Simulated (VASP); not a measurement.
The system is O2CH2, in a box.

```
O C H
1.0
    12.68974    0.00000    0.00000
     0.00000   13.18974    0.00000
     0.00000    0.00000   13.68974
O C H
2 1 2
Cartesian
  6.7958 6.5802 5.9637
  6.3282 5.4001 7.8129
  6.2867 6.4408 7.2169
  6.6593 7.4981 5.6657
  5.8381 7.3767 7.6191
```

Base run:

* Program: VASP 6.6.1
* Functional: RPBE
* Potentials or basis: VASP PAW PBE potentials, release 64 (O, C, H)
* Cutoff: 520 eV
* k mesh: 1 × 1 × 1
* Occupations: gaussian, width 0.005 eV
* Spin: no spin polarisation

Its results: gap between the frontier levels 5.31 eV; largest force 0.963 eV/Å.

Task: The run is repeated on the same cell with these changes: functional from RPBE to PBEsol. What comes out?

Result: Gap between the frontier levels 5.24 eV; largest force 0.356 eV/Å.

Caveats: the PAW data sets were made with another functional, which shifts forces and pressure a little.

Wall time of the runs with 5 atoms in the input: RPBE single point, 2.9 min; PBEsol single point, 3.5 min. They ran on one MPI rank of Intel Xeon Platinum 8375C (Ice Lake). This isn't a like-for-like benchmark. The hosts were shared with other jobs, which can slow a run.
